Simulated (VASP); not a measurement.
Set up this calculation in VASP 6.6.1, as the native input.

- Task: single point
- Functional: PBEsol
- Potentials or basis: VASP PAW PBE potentials, release 64 (V_sv)
- Cutoff: 500 eV
- k mesh: 12 × 12 × 12
- Occupations: fermi-dirac, width 0.1 eV
- Spin: no spin polarisation
- Dipole correction: no
- Further INCAR settings: ALGO = Normal; EDIFF = 1e-06; NBANDS = 20

The structure of V lies in POSCAR:

```
V
1.0
    0.0000000000      2.6664541584      2.6664541584
    2.6664541584      0.0000000000      2.6664541584
    2.6664541584      2.6664541584      0.0000000000
V
2
Direct
    0.1250000000      0.1250000000      0.1250000000
    0.8750000000      0.8750000000      0.8750000000
```

This isn't the form of V at room conditions, which is bcc.

One way to write it, as run:

INCAR

```
ALGO = Normal
EDIFF = 1E-6
ENCUT = 500
GGA = PS
GGA_COMPAT = F
ISIF = 2
ISMEAR = -1
LASPH = T
LCHARG = F
LREAL = F
LWAVE = F
NBANDS = 20
NELM = 120
PREC = Accurate
SIGMA = 0.1
```

KPOINTS

```
k-points
0
Gamma
  12 12 12
```

Potentials or basis: VASP PAW PBE potentials, release 64 (V_sv).

Run with:

```console
$ cat potpaw_PBE.64/V_sv/POTCAR > POTCAR
$ mpirun -np 1 vasp_std > vasp.out
```

It gave:

```json
{"Pressure": "-4.5 GPa", "Band gap on the k mesh": "zero (bands 13 and 14 overlap by 0.98 eV)"}
```

Caveat: the cell stands under tension; the PAW data sets were made with another functional, which shifts forces and pressure a little.

Wall time 39 s on 1 thread of Intel(R) Xeon(R) Processor (Emerald Rapids), with other jobs on the host, peak memory 0.18 GiB.
